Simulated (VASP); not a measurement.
# Sn2Ge3 (R-3m) in VASP: a series of runs

The runs below take Sn2Ge3 through single point, with PBE.

Everything below comes from runs of VASP 6.6.1. Logs are shortened: lines on timing, memory, paths and dates and some standing lists are left out, and cuts for length are marked.

### Step 1. The cell of the first run

It takes space group R-3m (No. 166, trigonal). Conventional cell: a = 3.183 Å, b = 3.183 Å, c = 38.981 Å, α = 90.00°, β = 90.00°, γ = 120.00°. Sn (site symmetry 3m) has 3 Ge at 3.18 Å and 9 Sn at 3.18 Å within 4.2 Å. Ge (site symmetry 3m) has 3 Sn at 3.18 Å and 9 Ge at 3.18 Å within 4.2 Å. Ge (site symmetry -3m) has 12 Ge at 3.18 Å within 4.2 Å.

### Step 2. Single point, PBE

INCAR

```
PREC = Accurate
ENCUT = 520
EDIFF = 1E-6
ISMEAR = 0
SIGMA = 0.1
LREAL = F
LASPH = T
NELM = 60
ALGO = Normal
ISIF = 2
LWAVE = F
LCHARG = F
GGA = PE
NBANDS = 43
```

KPOINTS

```
regular mesh
0
Gamma
  6 6 6
```

POSCAR

```
Sn2Ge3
1.0
    1.5914090400      0.9188004400     12.9938003800
   -1.5914090400      0.9188004400     12.9938003800
    0.0000000000     -1.8376008700     12.9938003800
Sn Ge
2 3
Direct
    0.3000000000      0.3000000000      0.3000000000
    0.7000000000      0.7000000000      0.7000000000
    0.9000000000      0.9000000000      0.9000000000
    0.5000000000      0.5000000000      0.5000000000
    0.1000000000      0.1000000000      0.1000000000
```

Potentials or basis: VASP PAW PBE potentials, release 64 (Sn_d, Ge_d).

Command:

```bash
cat potpaw_PBE.64/Sn_d/POTCAR potpaw_PBE.64/Ge_d/POTCAR > POTCAR
mpirun -np 1 vasp_std > vasp.out
```

OUTCAR:

```text
PREC = Accurate
   ENCUT = 520
   EDIFF = 1E-6
   ISMEAR = 0
   LREAL = F
   LASPH = T
   NELM = 60
   ISIF = 2
   GGA = PE

 ion  position               nearest neighbor table
   1  0.300  0.300  0.300-   3 3.18   2 3.18   3 3.18   3 3.18   2 3.18   2 3.18
   2  0.700  0.700  0.700-   5 3.18   1 3.18   5 3.18   5 3.18   1 3.18   1 3.18
   3  0.900  0.900  0.900-   1 3.18   1 3.18   1 3.18
   4  0.500  0.500  0.500-
   5  0.100  0.100  0.100-   2 3.18   2 3.18   2 3.18

  LATTYP: Found a trigonal (rhomboedric) cell.
 ALAT       =    13.1230951112
 COS(alpha) =     0.9705882352

  Lattice vectors:

 A1 = (   1.5914090400,   0.9188004400,  12.9938003800)
 A2 = (  -1.5914090400,   0.9188004400,  12.9938003800)
 A3 = (   0.0000000000,  -1.8376008700,  12.9938003800)

Analysis of symmetry for initial positions (statically):
=====================================================================
 Subroutine PRICEL returns:
 Original cell was already a primitive cell.

 Routine SETGRP: Setting up the symmetry group for a
 trigonal (rhombohedral) supercell.

 Subroutine GETGRP returns: Found 12 space group operations
 (whereof 12 operations were pure point group operations)
 out of a pool of 12 trial point group operations.

The static configuration has the point symmetry D_3d.

Analysis of symmetry for dynamics (positions and initial velocities):
=====================================================================
 Subroutine PRICEL returns:
 Original cell was already a primitive cell.

 Routine SETGRP: Setting up the symmetry group for a
 trigonal (rhombohedral) supercell.

 Subroutine GETGRP returns: Found 12 space group operations
 (whereof 12 operations were pure point group operations)
 out of a pool of 12 trial point group operations.

The dynamic configuration has the point symmetry D_3d.

 Subroutine INISYM returns: Found 12 space group operations
 (whereof 12 operations are pure point group operations),
 and found     1 'primitive' translations

----------------------------------------------------------------------------------------

                                     Primitive cell

  volume of cell :     113.9962

  direct lattice vectors                    reciprocal lattice vectors
     1.591409040  0.918800440 12.993800380     0.314186980  0.181395938  0.025653259
    -1.591409040  0.918800440 12.993800380    -0.314186980  0.181395938  0.025653259
     0.000000000 -1.837600870 12.993800380     0.000000000 -0.362791875  0.025653260

  length of vectors
    13.123095111 13.123095111 13.123095110     0.363697724  0.363697724  0.363697724

  position of ions in fractional coordinates (direct lattice)
     0.300000000  0.300000000  0.300000000
     0.700000000  0.700000000  0.700000000
     0.900000000  0.900000000  0.900000000
     0.500000000  0.500000000  0.500000000
     0.100000000  0.100000000  0.100000000

  ion indices of the primitive-cell ions
   primitive index   ion index
                 1           1
                 2           2
                 3           3
                 4           4
                 5           5

----------------------------------------------------------------------------------------

 KPOINTS: regular mesh

Automatic generation of k-mesh.
 Grid dimensions read from file:
 generate k-points for:    6    6    6

 Generating k-lattice:

  Cartesian coordinates                     Fractional coordinates (reciprocal lattice)
     0.052364497  0.030232656  0.004275543     0.166666667  0.000000000  0.000000000
    -0.052364497  0.030232656  0.004275543     0.000000000  0.166666667  0.000000000
     0.000000000 -0.060465313  0.004275543     0.000000000  0.000000000  0.166666667

  Length of vectors
     0.060616287  0.060616287  0.060616287

  Shift w.r.t. Gamma in fractional coordinates (k-lattice)
     0.000000000  0.000000000  0.000000000

 Subroutine IBZKPT returns following result:
 ===========================================

 Found     32 irreducible k-points:

 Following reciprocal coordinates:
            Coordinates               Weight
  0.000000  0.000000  0.000000      1.000000
  0.166667 -0.000000  0.000000      6.000000
  0.333333 -0.000000  0.000000      6.000000
  0.500000  0.000000  0.000000      3.000000
  0.166667  0.166667  0.000000      6.000000
  0.333333  0.166667  0.000000     12.000000
[... 16 lines left out ...]
  0.500000  0.500000  0.166667      6.000000
 -0.333333  0.500000  0.166667     12.000000
 [... further k-points ...]
   k-points           NKPTS =     32   k-points in BZ     NKDIM =     32   number of bands    NBANDS=     43
   number of dos      NEDOS =    301   number of ions     NIONS =      5
   total plane-waves  NPLWV = 941192
   dimension x,y,z NGX =    98 NGY =   98 NGZ =   98
   dimension x,y,z NGXF=   196 NGYF=  196 NGZF=  196
   ions per type =               2   3
   NGX,Y,Z   is equivalent  to a cutoff of  12.41, 12.41, 12.41 a.u.
   NGXF,Y,Z  is equivalent  to a cutoff of  24.83, 24.83, 24.83 a.u.
 SYSTEM =  unknown system
   PREC   = accura    normal or accurate (medium, high low for compatibility)
   ISTART =      0    job   : 0-new  1-cont  2-samecut
   ICHARG =      2    charge: 1-file 2-atom 10-const
   ISPIN  =      1    spin polarized calculation?
   LNONCOLLINEAR =      F non collinear calculations
   LSORBIT =      F    spin-orbit coupling
   LASPH  =      T    aspherical Exc in radial PAW
   ENCUT  =  520.0 eV  38.22 Ry    6.18 a.u.  24.40 24.40 24.40*2*pi/ulx,y,z
   NELM   =     60;   NELMIN=  2; NELMDL= -5     # of ELM steps
   EDIFF  = 0.1E-05   stopping-criterion for ELM
   LREAL  =      F    real-space projection
   EDIFFG = 0.1E-04   stopping-criterion for IOM
   NSW    =      0    number of steps for IOM
   IBRION =     -1    ionic relax: 0-MD 1-quasi-New 2-CG
   NFREE  =      0    steps in history (QN), initial steepest desc. (CG)
   ISIF   =      2    stress and relaxation
   ISYM   =      2    0-nonsym 1-usesym 2-fastsym
   POTIM  = 0.5000    time-step for ionic-motion
   TEBEG  =    0.0;   TEEND  =   0.0 temperature during run
   PSTRESS=    0.0 pullay stress
   NELECT =      70.0000    total number of electrons
   NUPDOWN=      -1.0000    fix difference up-down
   EMIN   =  10.00;   EMAX   =-10.00  energy-range for DOS
   EFERMI =   0.00;   METHOD = LEGACY
   ISMEAR =     0;   SIGMA  =   0.10  broadening in eV -4-tet -1-fermi 0-gaus
   EFERMI_NEDOS =   21; number of points for ismear=-14 and -15
   IALGO  =     38    algorithm
   IMIX   =      4    mixing-type and parameters
     AMIX     =   0.40;   BMIX     =  1.00
     AMIX_MAG =   1.60;   BMIX_MAG =  1.00
  volume/ion in A,a.u.               =      22.80       153.86
  Fermi-wavevector in a.u.,A,eV,Ry     =   1.391481  2.629518 26.343873  1.936220
  Thomas-Fermi vector in A             =   2.515316
   LORBIT       =      0    0 simple, 1 ext, 2 COOP (PROOUT), +10 PAW based schemes
   GGA     = PE    functional components
   LHFCALC =     F    Hartree Fock is set to
   AEXX    =    0.0000 exact exchange contribution
   IVDW    =     0    specifies the selected vdW correction
   LEPSILON=     F    determine dielectric tensor
   LRPA    =     F    only Hartree local field effects (RPA)
 non-spin polarized calculation
 Gauss-broadening in eV      SIGMA  =   0.10
  energy-cutoff  :      520.00
  volume of cell :      114.00
 maximum number of plane-waves:      3091
 NGX is ok and might be reduce to    98

 number of electron      69.9999994 magnetization

 Free energy of the ion-electron system (eV)
  ---------------------------------------------------
  ext. energy  EPLUGINS =         0.00000000
  ---------------------------------------------------
  free energy    TOTEN  =       -19.38574581 eV

  energy without entropy =      -19.36216551  energy(sigma->0) =      -19.37395566

 E-fermi :   7.2051     XC(G=0): -10.7142

 val. band max:        7.1965123887   @ k =  -0.1667   0.5000   0.1667
 cond. band min:       7.2200240006   @ k =   0.3333   0.1667   0.0000
 fundamental gap:      0.0235116119
 Fermi energy:         7.2051263646

 k-point     1 :       0.0000    0.0000    0.0000
  band No.  band energies     occupation
      1     -17.5438      2.00000
      2     -17.5363      2.00000
      3     -17.5363      2.00000
      4     -17.5310      2.00000
      5     -17.5309      2.00000
      6     -17.5238      2.00000
[... 35 lines left out ...]
     42      14.7126      0.00000
     43      15.1510      0.00000

 k-point     2 :       0.1667   -0.0000    0.0000
  band No.  band energies     occupation
      1     -17.5448      2.00000
      2     -17.5355      2.00000
      3     -17.5309      2.00000
      4     -17.5261      2.00000
      5     -17.5260      2.00000
      6     -17.5212      2.00000
[... 35 lines left out ...]
     42      12.9675      0.00000
     43      13.6433      0.00000

 k-point     3 :       0.3333   -0.0000    0.0000
  band No.  band energies     occupation
      1     -17.5548      2.00000
      2     -17.5392      2.00000
      3     -17.5307      2.00000
      4     -17.5288      2.00000
      5     -17.5267      2.00000
      6     -17.5261      2.00000
[... 35 lines left out ...]
     42      12.0453      0.00000
     43      12.0740      0.00000

 k-point     4 :       0.5000    0.0000    0.0000
  band No.  band energies     occupation
      1     -17.5598      2.00000
      2     -17.5437      2.00000
      3     -17.5354      2.00000
      4     -17.5303      2.00000
      5     -17.5286      2.00000
      6     -17.5284      2.00000
[... 863 lines left out ...]
     42       9.4846      0.00000
     43      10.1960      0.00000

 k-point    23 :       0.5000    0.5000    0.1667
  band No.  band energies     occupation
      1     -17.5548      2.00000
      2     -17.5392      2.00000
      3     -17.5307      2.00000
      4     -17.5288      2.00000
      5     -17.5267      2.00000
      6     -17.5261      2.00000
[... 35 lines left out ...]
     42      11.0779      0.00000
     43      12.7058      0.00000

 k-point    24 :      -0.3333    0.5000    0.1667
  band No.  band energies     occupation
      1     -17.5484      2.00000
      2     -17.5384      2.00000
      3     -17.5339      2.00000
      4     -17.5281      2.00000
      5     -17.5213      2.00000
      6     -17.5173      2.00000
[... 35 lines left out ...]
     42       9.9034      0.00000
     43      10.2877      0.00000

 [... further k-points ...]

------------------------ aborting loop because EDIFF is reached ----------------------------------------

  FORCE on cell =-STRESS in cart. coord.  units (eV):
  Direction    XX          YY          ZZ          XY          YZ          ZX
  --------------------------------------------------------------------------------------
  -------------------------------------------------------------------------------------
  Total        2.1715883      2.1715883      0.4114418     -0.0000000      0.0000000      0.0000000
  in kB       30.5209200     30.5209200      5.7826723     -0.0000000      0.0000000      0.0000000
  external PRESSURE =      22.2748374 kB  Pullay stress =       0.0000000 kB

 VOLUME and BASIS-vectors are now :
 -----------------------------------------------------------------------------
  energy-cutoff  :      520.00
  volume of cell :      114.00
      direct lattice vectors                 reciprocal lattice vectors
     1.591409040  0.918800440 12.993800380     0.314186980  0.181395938  0.025653259
    -1.591409040  0.918800440 12.993800380    -0.314186980  0.181395938  0.025653259
     0.000000000 -1.837600870 12.993800380     0.000000000 -0.362791875  0.025653260

 POSITION                                       TOTAL-FORCE (eV/Angst)
 -----------------------------------------------------------------------------------
      0.00000      0.00000     11.69442         0.000000     -0.000000     -0.870075
      0.00000      0.00000     27.28698         0.000000      0.000000      0.870075
      0.00000      0.00000     35.08326         0.000000     -0.000000     -0.533911
      0.00000      0.00000     19.49070         0.000000      0.000000     -0.000000
      0.00000      0.00000      3.89814         0.000000      0.000000      0.533911
 -----------------------------------------------------------------------------------
    total drift:                                0.000000     -0.000000      0.000000

  FREE ENERGIE OF THE ION-ELECTRON SYSTEM (eV)
  ---------------------------------------------------
  free  energy   TOTEN  =       -19.3857458072 eV

  energy  without entropy=      -19.3621655125  energy(sigma->0) =      -19.37395566
```

Wall time 29 min (1 thread of AMD EPYC 9R45 (Zen 5), shared host); peak memory 1.5 GiB.

Results:

```
Free energy            : -19.3857 eV
Pressure               : 2.2 GPa
Largest force          : 0.870 eV/Å
Band gap on the k mesh : zero (bands 35 and 36 overlap by 7.78 eV)
```

Forces on the atoms (eV/Å):
```
Sn   0.000  0.000 -0.870
Sn   0.000  0.000  0.870
Ge   0.000  0.000 -0.534
Ge   0.000  0.000  0.000
Ge   0.000  0.000  0.534
```

Levels at points of the mesh, in eV from the Fermi level:
```
           k point  band 31  band 32  band 33  band 34  band 35  band 36  band 37  band 38  band 39  band 40
(0.00, 0.00, 0.00)    -3.65    -3.13     2.60     2.62     5.70     5.70     6.02     6.02     6.74     6.74
(0.50, 0.00, 0.00)    -5.04    -3.37    -3.32    -3.15    -2.52     0.91     0.99     2.12     2.12     2.43
(0.50, 0.50, 0.00)    -4.81    -4.22    -3.89    -2.19    -1.93     0.12     0.22     2.23     2.23     3.05
(0.50, 0.50, 0.50)    -5.00    -0.63    -0.56     5.66     5.69     5.69     6.06     6.06     6.25     6.67
```

Caveat: the k points lie up to 0.38 Å⁻¹ apart, too coarse for converged energies and pressures of a metal; spin-orbit coupling is left out, which moves the levels of the heavy elements.

[end of part 1 of 2]

The gap in the log of VASP goes by the Fermi energy; the results here count the filled bands.